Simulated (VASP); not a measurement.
Ti4C, 5 atoms in the cell. Symmetry: I4/mmm, No. 139, tetragonal system. The conventional cell has a = 7.126 Å, b = 7.126 Å, c = 2.840 Å, α = 90.00°, β = 90.00°, γ = 90.00°. Within 3.0 Å of Ti (site symmetry m2m) lie 2 C at 2.30 Å and 8 Ti at 2.55 to 2.86 Å. Within 3.0 Å of C (site symmetry 4/mmm) lie 8 Ti at 2.30 Å and 2 C at 2.84 Å. The cell was generated, and may not be a known phase.

- Program: VASP 6.6.1
- Task: single point
- Functional: PBE
- Potentials or basis: VASP PAW PBE potentials, release 64 (Ti_sv, C)
- Cutoff: 520 eV
- k mesh: 14 × 14 × 14
- Occupations: gaussian, width 0.1 eV
- Spin: no spin polarisation
- Dipole correction: no
- Further INCAR settings: ALGO = Normal; EDIFF = 1e-07; NBANDS = 34

Potentials or basis: VASP PAW PBE potentials, release 64 (Ti_sv, C).

The run is started by

```sh
$ cat potpaw_PBE.64/Ti_sv/POTCAR potpaw_PBE.64/C/POTCAR > POTCAR
$ mpirun -np 1 vasp_std > vasp.out
```

Hardware: 1 thread of Intel(R) Xeon(R) 6975P-C (Granite Rapids), with other jobs on the host.

Problem. Estimate the wall time of this run.

Solution. Run time: 6.7 min on 1 thread of Intel(R) Xeon(R) 6975P-C (Granite Rapids), with other jobs on the host, peak memory 0.58 GiB. Counts: scf iterations 15, k points 244.
